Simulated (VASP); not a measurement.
Write the native input for VASP 6.6.1 that does the following.

```yaml
Task: single point
Functional: HSE06
Potentials_or_basis: VASP PAW PBE potentials, release 64 (B, As, In_d)
Cutoff: 520 eV
k_mesh: 4 × 4 × 4
Occupations: fermi-dirac, width 0.02 eV
Spin: no spin polarisation
Dipole_correction: no
Grid_for_exact_exchange_PRECFOCK: Fast
Further_INCAR_settings: ALGO = Normal; EDIFF = 1e-06; NBANDS = 41
Share_of_exact_exchange: 0.25
Screening_parameter: 0.2079 1/Å
```

Crystal: In3BAs4.

```
CELL_PARAMETERS angstrom
5.77863 0.00000 0.00000
0.00000 5.77863 0.00000
0.00000 0.00000 5.77863
ATOMIC_POSITIONS crystal
B 0.00000 0.00000 0.00000
As 0.21651 0.21651 0.21651
As 0.78349 0.78349 0.21651
As 0.78349 0.21651 0.78349
As 0.21651 0.78349 0.78349
In 0.50000 0.50000 0.00000
In 0.50000 0.00000 0.50000
In 0.00000 0.50000 0.50000
```

The input as run:

POSCAR

```
In3BAs4
1.0
    5.7786333301      0.0000000000      0.0000000000
    0.0000000000      5.7786333301      0.0000000000
    0.0000000000      0.0000000000      5.7786333301
B As In
1 4 3
Direct
    0.0000000000      0.0000000000      0.0000000000
    0.2165065071      0.2165065071      0.2165065071
    0.7834934929      0.7834934929      0.2165065071
    0.7834934929      0.2165065071      0.7834934929
    0.2165065071      0.7834934929      0.7834934929
    0.5000000000      0.5000000000      0.0000000000
    0.5000000000      0.0000000000      0.5000000000
    0.0000000000      0.5000000000      0.5000000000
```

INCAR.step1

```
SYSTEM = In3BAs4
PREC = Accurate ; ENCUT = 520
EDIFF = 1E-5 ; ISMEAR = -1
SIGMA = 0.02 ; LREAL = .False.
LASPH = .True. ; NELM = 60
ALGO = Normal ; ISIF = 2
LWAVE = .True. ; GGA = PE
NBANDS = 41 ; KPAR = 4
```

INCAR.step2

```
SYSTEM = In3BAs4
PREC = Accurate ; ENCUT = 520
EDIFF = 1E-6 ; ISMEAR = -1
SIGMA = 0.02 ; LREAL = .False.
LASPH = .True. ; NELM = 60
ALGO = Normal ; ISIF = 2
LWAVE = .False. ; LCHARG = .True.
GGA = PE ; LHFCALC = .True.
HFSCREEN = 0.2079 ; PRECFOCK = Fast
LVHAR = .True. ; ISTART = 1
NBANDS = 41 ; KPAR = 4
```

KPOINTS

```
Automatic mesh
0
Gamma
  4 4 4
  0 0 0
```

Potentials or basis: VASP PAW PBE potentials, release 64 (B, As, In_d).

The run is started by

```console
$ cat potpaw_PBE.64/B/POTCAR potpaw_PBE.64/As/POTCAR potpaw_PBE.64/In_d/POTCAR > POTCAR
$ cp INCAR.step1 INCAR
$ mpirun -np 4 vasp_std > vasp.out
$ cp INCAR.step2 INCAR
$ mpirun -np 4 vasp_std > vasp.out
```

Results of the run:

```
Pressure               : -0.5 GPa
Largest force          : 0.013 eV/Å
Band gap on the k mesh : 0.67 eV (least direct gap 0.68 eV)
```

Caveat: the PAW data sets were made with another functional, which shifts forces and pressure a little; spin-orbit coupling is left out, which moves the levels of the heavy elements.

Wall time 15 min on 4 MPI ranks on AMD EPYC 9R45 96-Core Processor (Zen 5), with other jobs on the host, peak memory 0.49 GiB a rank.
